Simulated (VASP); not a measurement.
Input of a VASP 6.6.1 run:

INCAR

```
PREC     = Accurate       # precision mode
ENCUT    = 600            # plane-wave cutoff, eV
EDIFF    = 1E-6           # SCF threshold, eV
ISMEAR   = 0              # smearing method
SIGMA    = 0.15           # smearing width, eV
LREAL    = False          # projectors in reciprocal space
LASPH    = True           # aspherical terms in the spheres
NELM     = 200            # most SCF steps
ALGO     = Normal         # electronic algorithm
ISIF     = 2              # what is computed and relaxed
LWAVE    = False          # write WAVECAR
LCHARG   = False          # write CHGCAR
GGA      = PE             # functional
NBANDS   = 29             # bands
GGA_COMPAT= False        
LMAXMIX  = 6              # l up to which the mixer works
```

The input KPOINTS:

```
Automatic mesh
0
Gamma
  4 4 3
```

Contents of POSCAR:

```
La2SnO
1.0
    3.8368323415     -3.8304516375      0.0000000000
    3.8368323415      3.8304516375      0.0000000000
    0.0000000000      0.0000000000      3.4078465683
La Sn O
2 1 1
Direct
    0.0000000000      0.5000000000      0.5000000000
    0.5000000000      0.0000000000      0.5000000000
    0.5000000000      0.5000000000      0.0000000000
    0.0000000000      0.0000000000      0.0000000000
```

Potentials or basis: VASP PAW PBE potentials, release 64 (La, Sn_d, O).

The run is started by

```sh
$ cat potpaw_PBE.64/La/POTCAR potpaw_PBE.64/Sn_d/POTCAR potpaw_PBE.64/O/POTCAR > POTCAR
$ mpirun -np 1 vasp_std > vasp.out
```

Task: Predict the pressure.

Result: -0.4 GPa.

Task: Predict the band gap on the k mesh.

Result: Zero (bands 21 and 22 overlap by 0.15 eV).

Stress tensor (GPa, compression positive):
```
-0.47  0.00  0.00
 0.00 -0.30  0.00
 0.00  0.00 -0.29
```

Caveat: the k points lie up to 0.61 Å⁻¹ apart; spin-orbit coupling is left out, which moves the levels of the heavy elements.

Cost: the PBE single point behind this (4 atoms in its input) took 67 s (wall time) on one MPI rank of Intel Xeon 8481C. The host was shared, so the time is rough.
